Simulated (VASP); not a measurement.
Runs of VASP 6.6.1 on Ni. The structure is that of space group Fm-3m (No. 225), or close to it. The cells are those of the table. 

```tsv
cell	gap on the mesh (eV)	pressure (GPa)
a = 2.440 Å, angles 60.0°, 1 atom	none	-0.8
a = 2.414 Å, angles 60.0°, 1 atom	none	(b)
a = 2.515 Å, angles 60.0°, 1 atom	none	(a)
a = 2.490 Å, angles 60.0°, 1 atom	none	-12.9
a = 2.465 Å, angles 60.0°, 1 atom	none	-7.4
```

Alike in all rows: task single point; level HSE06; potentials or basis VASP PAW PBE potentials, release 64 (Ni_sv_GW); no spin polarisation; k mesh 6 × 6 × 6; cutoff (eV) 510; smearing fermi-dirac 0.1 eV.

Problem. Fill in the values left out.

Solution. (a) -17.4; (b) 7.2.

Caveats: all runs use coarse meshes; the PAW data sets were made with another functional, which shifts forces and pressure a little; the run has no spin polarisation.

A gap of «none» marks levels without a gap at the run's occupations.

Run times: 5 timed runs behind this (HSE06 single point) took 9.7 to 15 min of wall time each (median 10 min), on one MPI rank of various AMD EPYC and Intel Xeon processors. Launch command: `mpirun -np 1 vasp_std > vasp.out`. The hosts were shared with other jobs, which can slow a run.
